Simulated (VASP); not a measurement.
# Al3InAs3P in VASP: settings compared

Al3InAs3P is run at these levels: r2SCAN, PBEsol; tasks: single point.

Program: VASP 6.6.1. These are calculated values, not measurements. Logs are shortened: lines on timing, memory, paths and dates and some standing lists are left out, and cuts for length are marked.

**1. The cell of the first run**

It takes space group Pmm2 (No. 25, orthorhombic). The conventional cell has a = 4.012 Å, b = 8.126 Å, c = 5.674 Å, α = 90.00°, β = 90.00°, γ = 90.00°. Within 3.3 Å of In (site symmetry mm2) lie 2 P at 2.52 Å and 2 As at 2.60 Å. As (site symmetry m) has 3 Al at 2.44 Å and 1 In at 2.60 Å within 3.2 Å. Within 3.2 Å of As (site symmetry mm2) lie 4 Al at 2.45 to 2.48 Å. Al (site symmetry mm2) has 4 As at 2.44 to 2.45 Å within 3.2 Å. Al (site symmetry m) has 1 P at 2.37 Å and 3 As at 2.44 to 2.48 Å within 3.1 Å. Within 3.1 Å of P (site symmetry mm2) lie 2 Al at 2.37 Å and 2 In at 2.52 Å.

**2. Single point, r2SCAN**

Input file POSCAR:

```
Al3InAs3P
1.0
    2.8370490000     -2.8370490000      0.0000000000
    0.0000000000      0.0000000000      5.6740990000
   -5.7461850000     -5.7461850000      0.0000000000
In As Al P
1 3 3 1
Direct
    0.0000000000      0.9897440000      0.0057860000
    0.0000000000      0.2598500000      0.7466880000
    0.0000000000      0.2598460000      0.2648960000
    0.5000000000      0.7556490000      0.5058200000
    0.0000000000      0.0044940000      0.5057900000
    0.5000000000      0.5051650000      0.7555420000
    0.5000000000      0.5051730000      0.2561040000
    0.5000000000      0.7200790000      0.0058130000
```

Input file INCAR.step1:

```
SYSTEM = Al3InAs3P
  PREC = Accurate
  ENCUT = 440
  ISMEAR = -1
  SIGMA = 0.05
  LREAL = .False.
  LASPH = .True.
  NELM = 120
  NBANDS = 31
  GGA = PE
  ALGO = Normal
  EDIFF = 1E-5
  LWAVE = .True.
  LCHARG = .False.
  GGA_COMPAT = .False.
```

Input file INCAR.step2:

```
SYSTEM = Al3InAs3P
  PREC = Accurate
  ENCUT = 440
  EDIFF = 1E-6
  ISMEAR = -1
  SIGMA = 0.05
  LREAL = .False.
  LASPH = .True.
  NELM = 120
  ALGO = Normal
  ISIF = 2
  LWAVE = .False.
  LCHARG = .False.
  METAGGA = R2SCAN
  LMIXTAU = .True.
  NBANDS = 31
  ISTART = 1
  GGA_COMPAT = .False.
```

Input file KPOINTS:

```
Automatic mesh
0
Gamma
  4 3 2
  0 0 0
```

Potentials or basis: VASP PAW PBE potentials, release 64 (In_d, As, Al, P).

Started as:

```console
$ cat potpaw_PBE.64/In_d/POTCAR potpaw_PBE.64/As/POTCAR potpaw_PBE.64/Al/POTCAR potpaw_PBE.64/P/POTCAR > POTCAR
$ cp INCAR.step1 INCAR
$ mpirun -np 1 vasp_std > vasp.out
$ cp INCAR.step2 INCAR
$ mpirun -np 1 vasp_std > vasp.out
```

OUTCAR:

```text
SYSTEM = Al3InAs3P
   PREC = Accurate
   ENCUT = 440
   EDIFF = 1E-6
   ISMEAR = -1
   LREAL = .False.
   LASPH = .True.
   NELM = 120
   ISIF = 2
   METAGGA = R2SCAN
   ISTART = 1

 ion  position               nearest neighbor table
   1  0.000  0.990  0.006-   8 2.52   8 2.52   2 2.60   3 2.60
   2  0.000  0.260  0.747-   5 2.44   6 2.44   6 2.44   1 2.60
   3  0.000  0.260  0.265-   5 2.44   7 2.44   7 2.44   1 2.60
   4  0.500  0.756  0.506-   5 2.45   5 2.45   7 2.48   6 2.48
   5  0.000  0.004  0.506-   3 2.44   2 2.44   4 2.45   4 2.45
   6  0.500  0.505  0.756-   8 2.37   2 2.44   2 2.44   4 2.48
   7  0.500  0.505  0.256-   8 2.37   3 2.44   3 2.44   4 2.48
   8  0.500  0.720  0.006-   6 2.37   7 2.37   1 2.52   1 2.52

  LATTYP: Found a simple orthorhombic cell.
 ALAT       =     4.0121931729
 B/A-ratio  =     1.4142138116
 C/A-ratio  =     2.0254091487

  Lattice vectors:

 A1 = (   2.8370490000,  -2.8370490000,   0.0000000000)
 A2 = (   0.0000000000,   0.0000000000,   5.6740990000)
 A3 = (  -5.7461850000,  -5.7461850000,   0.0000000000)

Analysis of symmetry for initial positions (statically):
=====================================================================
 Subroutine PRICEL returns:
 Original cell was already a primitive cell.

 Routine SETGRP: Setting up the symmetry group for a
 simple orthorhombic supercell.

 Subroutine GETGRP returns: Found  2 space group operations
 (whereof  2 operations were pure point group operations)
 out of a pool of  8 trial point group operations.

The static configuration has the point symmetry C_1h.

Analysis of symmetry for dynamics (positions and initial velocities):
=====================================================================
 Subroutine PRICEL returns:
 Original cell was already a primitive cell.

 Routine SETGRP: Setting up the symmetry group for a
 simple orthorhombic supercell.

 Subroutine GETGRP returns: Found  2 space group operations
 (whereof  2 operations were pure point group operations)
 out of a pool of  8 trial point group operations.

The dynamic configuration has the point symmetry C_1h.

[... 95 lines left out ...]
   ENCUT  =  440.0 eV  32.34 Ry    5.69 a.u.   6.86  9.70 13.90*2*pi/ulx,y,z
   NELM   =    120;   NELMIN=  2; NELMDL=  0     # of ELM steps
   EDIFF  = 0.1E-05   stopping-criterion for ELM
   LREAL  =      F    real-space projection
   EDIFFG = 0.1E-04   stopping-criterion for IOM
   NSW    =      0    number of steps for IOM
   IBRION =     -1    ionic relax: 0-MD 1-quasi-New 2-CG
   NFREE  =      0    steps in history (QN), initial steepest desc. (CG)
   ISIF   =      2    stress and relaxation
   ISYM   =      2    0-nonsym 1-usesym 2-fastsym
   POTIM  = 0.5000    time-step for ionic-motion
   TEBEG  =    0.0;   TEEND  =   0.0 temperature during run
   PSTRESS=    0.0 pullay stress
   NELECT =      42.0000    total number of electrons
   NUPDOWN=      -1.0000    fix difference up-down
   EMIN   =  10.00;   EMAX   =-10.00  energy-range for DOS
   EFERMI =   0.00;   METHOD = LEGACY
   ISMEAR =    -1;   SIGMA  =   0.05  broadening in eV -4-tet -1-fermi 0-gaus
   EFERMI_NEDOS =   21; number of points for ismear=-14 and -15
   IALGO  =     38    algorithm
   IMIX   =      4    mixing-type and parameters
     AMIX     =   0.40;   BMIX     =  1.00
     AMIX_MAG =   1.60;   BMIX_MAG =  1.00
  volume/ion in A,a.u.               =      23.13       156.06
  Fermi-wavevector in a.u.,A,eV,Ry     =   0.998696  1.887263 13.570376  0.997394
  Thomas-Fermi vector in A             =   2.130937
   LORBIT       =      0    0 simple, 1 ext, 2 COOP (PROOUT), +10 PAW based schemes
   METAGGA = R2SCAN    functional components
   LHFCALC =     F    Hartree Fock is set to
   AEXX    =    0.0000 exact exchange contribution
   IVDW    =     0    specifies the selected vdW correction
   LEPSILON=     F    determine dielectric tensor
   LRPA    =     F    only Hartree local field effects (RPA)
 non-spin polarized calculation
  energy-cutoff  :      440.00
  volume of cell :      185.00
 maximum number of plane-waves:      3914
 NGX is ok and might be reduce to    28

 number of electron      42.0000008 magnetization

 Free energy of the ion-electron system (eV)
  ---------------------------------------------------
  ext. energy  EPLUGINS =         0.00000000
  ---------------------------------------------------
  free energy    TOTEN  =      -100.33232398 eV

  energy without entropy =     -100.33232397  energy(sigma->0) =     -100.33232398

 E-fermi :   4.9976     XC(G=0):  -9.5959

 val. band max:        4.1517838429   @ k =   0.0000   0.0000   0.0000
 cond. band min:       5.8369148755   @ k =   0.5000   0.0000   0.0000
 fundamental gap:      1.6851310326
 Fermi energy:         4.9975804176

 k-point     1 :       0.0000    0.0000    0.0000
  band No.  band energies     occupation
      1     -10.5198      2.00000
      2     -10.4561      2.00000
      3     -10.4014      2.00000
      4     -10.2949      2.00000
      5     -10.2738      2.00000
      6      -8.1844      2.00000
[... 397 lines left out ...]
     30      10.5589      0.00000
     31      10.7050      0.00000

------------------------ aborting loop because EDIFF is reached ----------------------------------------

  FORCE on cell =-STRESS in cart. coord.  units (eV):
  Direction    XX          YY          ZZ          XY          YZ          ZX
  --------------------------------------------------------------------------------------
  -------------------------------------------------------------------------------------
  Total        1.5695667      1.5695667      1.2884068     -0.9930399      0.0001561      0.0001559
  in kB       13.5930534     13.5930534     11.1581002     -8.6001083      0.0013518      0.0013499
  external PRESSURE =      12.7814023 kB  Pullay stress =       0.0000000 kB

 VOLUME and BASIS-vectors are now :
 -----------------------------------------------------------------------------
  energy-cutoff  :      440.00
  volume of cell :      185.00
      direct lattice vectors                 reciprocal lattice vectors
     2.837049000 -2.837049000  0.000000000     0.176239466 -0.176239466  0.000000000
     0.000000000  0.000000000  5.674099000     0.000000000  0.000000000  0.176239435
    -5.746185000 -5.746185000  0.000000000    -0.087014254 -0.087014254  0.000000000

 POSITION                                       TOTAL-FORCE (eV/Angst)
 -----------------------------------------------------------------------------------
     -0.03325     -0.03325      5.61591         0.000507      0.000507      0.011502
     -4.29061     -4.29061      1.47441         0.031356      0.031356      0.049924
     -1.52214     -1.52214      1.47439        -0.031657     -0.031657      0.050043
     -1.48801     -4.32506      4.28763        -0.000082     -0.000082      0.009885
     -2.90636     -2.90636      0.02550        -0.000130     -0.000130      0.018095
     -2.92296     -5.76001      2.86636        -0.008210     -0.008210     -0.018064
     -0.05310     -2.89015      2.86640         0.008616      0.008616     -0.017899
      1.38512     -1.45193      4.08580        -0.000399     -0.000399     -0.103485
 -----------------------------------------------------------------------------------
    total drift:                                0.000559      0.000559     -0.001861

  FREE ENERGIE OF THE ION-ELECTRON SYSTEM (eV)
  ---------------------------------------------------
  free  energy   TOTEN  =      -100.3323239809 eV

  energy  without entropy=     -100.3323239720  energy(sigma->0) =     -100.33232398
```

OUTCAR.step1:

```text
SYSTEM = Al3InAs3P
   PREC = Accurate
   ENCUT = 440
   ISMEAR = -1
   LREAL = .False.
   LASPH = .True.
   NELM = 120
[... 638 lines left out ...]
     -2.92296     -5.76001      2.86636        -0.032098     -0.032098      0.025690
     -0.05310     -2.89015      2.86640         0.032758      0.032758      0.025551
      1.38512     -1.45193      4.08580        -0.000329     -0.000329     -0.150966
 -----------------------------------------------------------------------------------
    total drift:                                0.000232      0.000232     -0.001171

  FREE ENERGIE OF THE ION-ELECTRON SYSTEM (eV)
  ---------------------------------------------------
  free  energy   TOTEN  =       -36.4377885204 eV

  energy  without entropy=      -36.4377883301  energy(sigma->0) =      -36.43778843
```

Wall time 5.4 min (1 thread of Intel Xeon 8481C, shared host); peak memory 0.29 GiB.

Results:

```
Free energy            : -100.3323 eV
Pressure               : 1.3 GPa
Largest force          : 0.103 eV/Å
Band gap on the k mesh : 1.69 eV (least direct gap 1.78 eV)
```

Forces on the atoms (eV/Å):
```
In   0.001  0.001  0.012
As   0.031  0.031  0.050
As  -0.032 -0.032  0.050
As   0.000  0.000  0.010
Al   0.000  0.000  0.018
Al  -0.008 -0.008 -0.018
Al   0.009  0.009 -0.018
P    0.000  0.000 -0.103
```

Stress tensor (GPa, compression positive):
```
 1.36 -0.86  0.00
-0.86  1.36  0.00
 0.00  0.00  1.12
```

Caveat: the PAW data sets were made with another functional, which shifts forces and pressure a little; spin-orbit coupling is left out, which moves the levels of the heavy elements. A k mesh can miss the band edges.

**3. Single point, PBEsol**

Input file INCAR:

```
SYSTEM = Al3InAs3P
ALGO = Normal
EDIFF = 1E-6
ENCUT = 400
GGA = PS
GGA_COMPAT = .False.
ISIF = 2
ISMEAR = -1
LASPH = .True.
LCHARG = .False.
LREAL = .False.
LWAVE = .False.
NBANDS = 31
NELM = 120
PREC = Accurate
SIGMA = 0.05
```

Input file KPOINTS:

```
k-points
0
Gamma
  6 4 3
  0 0 0
```

POSCAR, as its differences from that of step 2:

```diff
@@ -4,3 +4,3 @@
     0.0000000000      0.0000000000      5.6740990000
-   -5.7461850000     -5.7461850000      0.0000000000
+   -5.7461851737     -5.7461851737      0.0000000000
 In As Al P
```

Potentials or basis: VASP PAW PBE potentials, release 64 (In_d, As, Al, P).

Started as:

```console
$ cat potpaw_PBE.64/In_d/POTCAR potpaw_PBE.64/As/POTCAR potpaw_PBE.64/Al/POTCAR potpaw_PBE.64/P/POTCAR > POTCAR
$ mpirun -np 1 vasp_std > vasp.out
```

It took 2 min on 1 thread of Intel Xeon 8481C, shared host; peak memory 0.3 GiB.

It converged, with:

```
Free energy            : -39.4218 eV
Pressure               : 1.0 GPa
Largest force          : 0.020 eV/Å
Band gap on the k mesh : 1.25 eV (least direct gap 1.36 eV)
```

Forces in eV/Å, atoms in the order of the input:
```
In   0.000  0.000 -0.017
As  -0.003 -0.003 -0.004
As   0.003  0.003 -0.004
As   0.000  0.000 -0.005
Al   0.000  0.000  0.001
Al  -0.010 -0.010  0.013
Al   0.011  0.011  0.013
P    0.000  0.000  0.002
```

Stress tensor (GPa, compression positive):
```
 0.95 -0.78  0.00
-0.78  0.95  0.00
 0.00  0.00  1.18
```

Levels at points of the mesh, in eV from the valence-band top:
```
           k point  band 17  band 18  band 19  band 20  band 21  band 22  band 23  band 24  band 25  band 26
(0.00, 0.00, 0.00)    -1.01    -0.94    -0.13    -0.10     0.00     1.36     1.58     2.08     3.14     3.43
(0.50, 0.00, 0.00)    -2.31    -2.25    -2.18    -1.36    -0.78     1.25     1.46     1.78     2.46     2.80
(0.00, 0.50, 0.00)    -1.30    -0.96    -0.86    -0.81    -0.81     1.77     2.02     2.23     2.53     3.42
(0.50, 0.50, 0.00)    -2.96    -1.33    -0.93    -0.86    -0.67     1.69     1.87     4.14     4.26     4.37
```

Caveat: the PAW data sets were made with another functional, which shifts forces and pressure a little; spin-orbit coupling is left out, which moves the levels of the heavy elements.

**4. Single point, PBEsol**

This run uses another cell than the first one, of 23.19 Å³/atom.

Input file INCAR:

```
ALGO     = Normal         # electronic algorithm
EDIFF    = 1E-6           # SCF threshold, eV
ENCUT    = 400            # plane-wave cutoff, eV
GGA      = PS             # functional
GGA_COMPAT= F            
ISIF     = 2              # what is computed and relaxed
ISMEAR   = -1             # smearing method
LASPH    = T              # aspherical terms in the spheres
LCHARG   = F              # write CHGCAR
LREAL    = F              # projectors in reciprocal space
LWAVE    = F              # write WAVECAR
NBANDS   = 31             # bands
NELM     = 120            # most SCF steps
PREC     = Accurate       # precision mode
SIGMA    = 0.05           # smearing width, eV
```

Input file KPOINTS:

```
k-points
0
Gamma
  6 4 3
```

Input file POSCAR:

```
Al3InAs3P
1.0
    2.8370490000     -2.8370490000      0.0000000000
    0.0000000000      0.0000000000      5.6740990000
   -5.7633100000     -5.7633100000      0.0000000000
In As Al P
1 3 3 1
Direct
    0.0000000000      0.0000000000      0.0000000000
    0.0000000000      0.2500000000      0.7538700000
    0.0000000000      0.2500000000      0.2616090000
    0.5000000000      0.7500000000      0.5077400000
    0.0000000000      0.0000000000      0.5077400000
    0.5000000000      0.5000000000      0.7538700000
    0.5000000000      0.5000000000      0.2616090000
    0.5000000000      0.7500000000      0.0000000000
```

Started as:

```console
$ cat potpaw_PBE.64/In_d/POTCAR potpaw_PBE.64/As/POTCAR potpaw_PBE.64/Al/POTCAR potpaw_PBE.64/P/POTCAR > POTCAR
$ mpirun -np 1 vasp_std > vasp.out
```

Wall time 2.3 min (1 thread of Intel Xeon 8481C, shared host); peak memory 0.3 GiB.

The run converged. Its results:

```yaml
Free_energy: -39.1210 eV
Pressure: 1.5 GPa
Largest_force: 1.784 eV/Å
Band_gap_on_the_k_mesh: 1.32 eV
```

Forces on the atoms (eV/Å):
```
In  -0.508 -0.508 -0.482
As   0.842  0.842  0.944
As  -0.300 -0.300  0.411
As   0.033  0.033  0.078
Al   0.020  0.020  0.035
Al  -0.370 -0.370  0.324
Al   0.569  0.569  0.428
P   -0.286 -0.286 -1.737
```

Stress tensor (GPa, compression positive):
```
 1.37 -0.94  0.42
-0.94  1.37  0.42
 0.42  0.42  1.63
```

Levels at points of the mesh, in eV from the valence-band top:
```csv
k point,band 18,band 19,band 20,band 21,band 22,band 23,band 24,band 25
"(0.00, 0.00, 0.00)",-0.93,-0.05,-0.01,0.00,1.32,1.59,2.12,3.18
"(0.50, 0.00, 0.00)",-2.24,-2.22,-1.10,-0.96,1.37,1.37,2.12,2.24
"(0.00, 0.50, 0.00)",-0.93,-0.86,-0.83,-0.78,1.90,1.94,2.34,2.50
"(0.50, 0.50, 0.00)",-1.06,-0.96,-0.89,-0.80,1.78,1.85,4.17,4.27
```

Caveat: the PAW data sets were made with another functional, which shifts forces and pressure a little; spin-orbit coupling is left out, which moves the levels of the heavy elements. A k mesh can miss the band edges.

**5. The runs side by side**

```csv
level,cell,k mesh,cutoff (eV),gap on the mesh (eV),pressure (GPa),largest force (eV/Å)
r2SCAN,"a = 4.012, b = 5.674, c = 8.126 Å, 8 atoms, atomic positions A",4 × 3 × 2,440,1.69,1.3,0.10
PBEsol,"a = 4.012, b = 5.674, c = 8.126 Å, 8 atoms, atomic positions A",6 × 4 × 3,400,1.25,1.0,0.02
PBEsol,"a = 4.012, b = 5.674, c = 8.151 Å, 8 atoms, atomic positions B",6 × 4 × 3,400,1.32,1.5,1.78
```

Alike in all rows: task single point; potentials or basis VASP PAW PBE potentials, release 64 (In_d, As, Al, P); no spin polarisation; smearing fermi-dirac 0.05 eV.

Caveats: the PAW data sets were made with another functional, which shifts forces and pressure a little; spin-orbit coupling is left out, which moves the levels of the heavy elements.

Absolute energies hang on the potentials; compare differences alone.
